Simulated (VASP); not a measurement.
# Ge (Fd-3m) in VASP: settings compared

Ge is run at these levels: r2SCAN0, r2SCAN; tasks: single point.

All numbers are computed with VASP 6.6.1; they aren't measurements. Logs are shortened: lines on timing, memory, paths and dates and some standing lists are left out, and cuts for length are marked.

**1. The cell of the first run**

The structure is cubic, space group Fd-3m (No. 227). The conventional cell has a = 5.672 Å, b = 5.672 Å, c = 5.672 Å, α = 90.00°, β = 90.00°, γ = 90.00°. Within 3.2 Å of Ge (site symmetry -43m) lie 4 Ge at 2.46 Å.

**2. Single point, r2SCAN0**

Contents of POSCAR:

```
Ge
1.0
    0.0000000000      2.8360149692      2.8360149692
    2.8360149692      0.0000000000      2.8360149692
    2.8360149692      2.8360149692      0.0000000000
Ge
2
Direct
    0.5000000000      0.5000000000      0.5000000000
    0.7500000000      0.7500000000      0.7500000000
```

Contents of INCAR.step1:

```
PREC = Accurate
ENCUT = 520
EDIFF = 1E-5
ISMEAR = -1
SIGMA = 0.1
LREAL = False
LASPH = True
NELM = 80
ALGO = Normal
ISIF = 2
LWAVE = True
LCHARG = False
GGA = PE
NBANDS = 21
```

Contents of INCAR.step2:

```
PREC = Accurate
ENCUT = 520
EDIFF = 1E-7
ISMEAR = -1
SIGMA = 0.1
LREAL = False
LASPH = True
NELM = 80
ALGO = Normal
ISIF = 2
LWAVE = False
LCHARG = False
METAGGA = R2SCAN
LHFCALC = True
AEXX = 0.25
LMIXTAU = True
PRECFOCK = Normal
ISTART = 1
NBANDS = 21
```

Contents of KPOINTS:

```
regular mesh
0
Gamma
  5 5 5
```

Potentials or basis: VASP PAW PBE potentials, release 64 (Ge_d).

Started as:

```bash
cat potpaw_PBE.64/Ge_d/POTCAR > POTCAR
cp INCAR.step1 INCAR
mpirun -np 1 vasp_std > vasp.out
cp INCAR.step2 INCAR
mpirun -np 1 vasp_std > vasp.out
```

OUTCAR:

```text
PREC = Accurate
   ENCUT = 520
   EDIFF = 1E-7
   ISMEAR = -1
   LREAL = False
   LASPH = True
   NELM = 80
   ISIF = 2
   METAGGA = R2SCAN
   LHFCALC = True
   AEXX = 0.25
   PRECFOCK = Normal
   ISTART = 1

 ion  position               nearest neighbor table
   1  0.500  0.500  0.500-   2 2.46   2 2.46   2 2.46   2 2.46
   2  0.750  0.750  0.750-   1 2.46   1 2.46   1 2.46   1 2.46

  LATTYP: Found a face centered cubic cell.
 ALAT       =     5.6720299384

  Lattice vectors:

 A1 = (   0.0000000000,   2.8360149692,   2.8360149692)
 A2 = (   2.8360149692,   0.0000000000,   2.8360149692)
 A3 = (   2.8360149692,   2.8360149692,   0.0000000000)

Analysis of symmetry for initial positions (statically):
=====================================================================
 Subroutine PRICEL returns:
 Original cell was already a primitive cell.

 Routine SETGRP: Setting up the symmetry group for a
 face centered cubic supercell.

 Subroutine GETGRP returns: Found 48 space group operations
 (whereof 24 operations were pure point group operations)
 out of a pool of 48 trial point group operations.

The static configuration has the point symmetry T_d .
 The point group associated with its full space group is O_h .

Analysis of symmetry for dynamics (positions and initial velocities):
=====================================================================
 Subroutine PRICEL returns:
 Original cell was already a primitive cell.

 Routine SETGRP: Setting up the symmetry group for a
 face centered cubic supercell.

 Subroutine GETGRP returns: Found 48 space group operations
 (whereof 24 operations were pure point group operations)
 out of a pool of 48 trial point group operations.

The dynamic configuration has the point symmetry T_d .
 The point group associated with its full space group is O_h .

 Subroutine INISYM returns: Found 48 space group operations
 (whereof 24 operations are pure point group operations),
 and found     1 'primitive' translations

----------------------------------------------------------------------------------------
[... 76 lines left out ...]
   ENCUT  =  520.0 eV  38.22 Ry    6.18 a.u.   7.46  7.46  7.46*2*pi/ulx,y,z
   NELM   =     80;   NELMIN=  2; NELMDL=  0     # of ELM steps
   EDIFF  = 0.1E-06   stopping-criterion for ELM
   LREAL  =      F    real-space projection
   EDIFFG = 0.1E-05   stopping-criterion for IOM
   NSW    =      0    number of steps for IOM
   IBRION =     -1    ionic relax: 0-MD 1-quasi-New 2-CG
   NFREE  =      0    steps in history (QN), initial steepest desc. (CG)
   ISIF   =      2    stress and relaxation
   ISYM   =      3    0-nonsym 1-usesym 2-fastsym
   POTIM  = 0.5000    time-step for ionic-motion
   TEBEG  =    0.0;   TEEND  =   0.0 temperature during run
   PSTRESS=    0.0 pullay stress
   NELECT =      28.0000    total number of electrons
   NUPDOWN=      -1.0000    fix difference up-down
   EMIN   =  10.00;   EMAX   =-10.00  energy-range for DOS
   EFERMI =   0.00;   METHOD = LEGACY
   ISMEAR =    -1;   SIGMA  =   0.10  broadening in eV -4-tet -1-fermi 0-gaus
   EFERMI_NEDOS =   21; number of points for ismear=-14 and -15
   IALGO  =     38    algorithm
   IMIX   =      1    mixing-type and parameters
     AMIX     =   0.40;   BMIX     =  1.00
     AMIX_MAG =   1.60;   BMIX_MAG =  1.00
  volume/ion in A,a.u.               =      22.81       153.93
  Fermi-wavevector in a.u.,A,eV,Ry     =   1.391262  2.629104 26.335580  1.935611
  Thomas-Fermi vector in A             =   2.515118
   LORBIT       =      0    0 simple, 1 ext, 2 COOP (PROOUT), +10 PAW based schemes
   METAGGA = R2SCAN    functional components
   LHFCALC =     T    Hartree Fock is set to
   PRECFOCK=normal    Normal, Fast or Accurate (Low or Medium for compatibility)
   ENCUT4O =  -1.0   cutoff for four orbital integrals eV
   NKREDX  =     1    reduce k-point grid by
   NKREDY  =     1    reduce k-point grid by
   NKREDZ  =     1    reduce k-point grid by
   AEXX    =    0.2500 exact exchange contribution
   HFSCREEN=    0.0000 screening length (either q_TF or 0.3 A-1)
   HFSCREENC=   0.0000 screening length for correlation (either q_TF or 0.3 A-1)
   ENCUTFOCK=  -1.0 apply spherical cutoff to Coloumb kernel
   IVDW    =     0    specifies the selected vdW correction
   LEPSILON=     F    determine dielectric tensor
   LRPA    =     F    only Hartree local field effects (RPA)
 non-spin polarized calculation
  energy-cutoff  :      520.00
  volume of cell :       45.62
 maximum number of plane-waves:      1244
 NGX is ok and might be reduce to    30

 number of electron      28.0000016 magnetization

 Free energy of the ion-electron system (eV)
  ---------------------------------------------------
  ext. energy  EPLUGINS =         0.00000000
  ---------------------------------------------------
  free energy    TOTEN  =       -25.95298469 eV

  energy without entropy =      -25.95294392  energy(sigma->0) =      -25.95296431

 E-fermi :   4.9411     XC(G=0):  -8.3770

 val. band max:        4.1705733417   @ k =   0.0000   0.0000   0.0000
 cond. band min:       5.7961078143   @ k =   0.0000   0.0000   0.0000
 fundamental gap:      1.6255344725
 Fermi energy:         4.9410899609

 k-point     1 :       0.0000    0.0000    0.0000
  band No.  band energies     occupation
      1     -24.3757      2.00000
      2     -24.3757      2.00000
      3     -24.3757      2.00000
      4     -24.3376      2.00000
      5     -24.3376      2.00000
      6     -24.1312      2.00000
[... 229 lines left out ...]
     20      16.7723      0.00000
     21      19.7305      0.00000

------------------------ aborting loop because EDIFF is reached ----------------------------------------

  FORCE on cell =-STRESS in cart. coord.  units (eV):
  Direction    XX          YY          ZZ          XY          YZ          ZX
  --------------------------------------------------------------------------------------
  -------------------------------------------------------------------------------------
  Total       -0.4199290     -0.4199290     -0.4199290      0.0000000      0.0000000      0.0000000
  in kB      -14.7479242    -14.7479242    -14.7479242      0.0000000      0.0000000      0.0000000
  external PRESSURE =     -14.7479242 kB  Pullay stress =       0.0000000 kB

 VOLUME and BASIS-vectors are now :
 -----------------------------------------------------------------------------
  energy-cutoff  :      520.00
  volume of cell :       45.62
      direct lattice vectors                 reciprocal lattice vectors
     0.000000000  2.836014969  2.836014969    -0.176303724  0.176303724  0.176303724
     2.836014969  0.000000000  2.836014969     0.176303724 -0.176303724  0.176303724
     2.836014969  2.836014969  0.000000000     0.176303724  0.176303724 -0.176303724

 POSITION                                       TOTAL-FORCE (eV/Angst)
 -----------------------------------------------------------------------------------
      2.83601      2.83601      2.83601        -0.000000     -0.000000     -0.000000
      4.25402      4.25402      4.25402         0.000000      0.000000      0.000000
 -----------------------------------------------------------------------------------
    total drift:                               -0.000002      0.000001     -0.000001

  FREE ENERGIE OF THE ION-ELECTRON SYSTEM (eV)
  ---------------------------------------------------
  free  energy   TOTEN  =       -25.9529846949 eV

  energy  without entropy=      -25.9529439194  energy(sigma->0) =      -25.95296431
```

OUTCAR.step1:

```text
PREC = Accurate
   ENCUT = 520
   EDIFF = 1E-5
   ISMEAR = -1
   LREAL = False
[... 447 lines left out ...]
      2.83601      2.83601      2.83601         0.000000      0.000000      0.000000
      4.25402      4.25402      4.25402        -0.000000     -0.000000     -0.000000
 -----------------------------------------------------------------------------------
    total drift:                                0.000000     -0.000000     -0.000000

  FREE ENERGIE OF THE ION-ELECTRON SYSTEM (eV)
  ---------------------------------------------------
  free  energy   TOTEN  =        -8.9197462414 eV

  energy  without entropy=       -8.9108694898  energy(sigma->0) =       -8.91530787
```

OSZICAR.step1:

```text
N       E                     dE             d eps       ncg     rms          rms(c)
DAV:   1     0.185961653907E+03    0.18596E+03   -0.14411E+04   482   0.361E+03
DAV:   2     0.187198948129E+02   -0.16724E+03   -0.16208E+03   425   0.581E+02
DAV:   3    -0.810981310640E+01   -0.26830E+02   -0.26631E+02   500   0.144E+02
DAV:   4    -0.899561478716E+01   -0.88580E+00   -0.88533E+00   475   0.305E+01
DAV:   5    -0.900963205828E+01   -0.14017E-01   -0.14017E-01   498   0.425E+00    0.322E+00
DAV:   6    -0.894868673187E+01    0.60945E-01   -0.22309E-02   470   0.143E+00    0.191E+00
DAV:   7    -0.891759326818E+01    0.31093E-01   -0.50383E-02   490   0.195E+00    0.149E-01
DAV:   8    -0.891948996884E+01   -0.18967E-02   -0.59238E-03   450   0.877E-01    0.449E-02
DAV:   9    -0.891973283025E+01   -0.24286E-03   -0.29085E-04   455   0.172E-01    0.143E-02
DAV:  10    -0.891974418614E+01   -0.11356E-04   -0.25345E-05   390   0.609E-02    0.651E-03
DAV:  11    -0.891974624145E+01   -0.20553E-05   -0.61751E-06   341   0.345E-02
   1 F= -.89197462E+01 E0= -.89153079E+01  d E =-.887675E-02
```

Run time: 37 min. Hardware: 1 thread of Intel Xeon Platinum 8488C (Sapphire Rapids), shared host; peak memory 0.18 GiB.

Results:

| Property | Result |
| --- | --- |
| Free energy | -25.9530 eV |
| Pressure | -1.5 GPa |
| Band gap on the k mesh | 1.63 eV |

Levels at points of the mesh, in eV from the valence-band top:
```csv
k point,band 11,band 12,band 13,band 14,band 15,band 16,band 17,band 18
"(0.00, 0.00, 0.00)",-14.44,0.00,0.00,0.00,1.63,3.97,3.97,3.97
```

Caveat: the PAW data sets were made with another functional, which shifts forces and pressure a little; an odd mesh through Γ misses points on the zone boundary, where band edges can lie.

(Continued in part 2 of 3.)
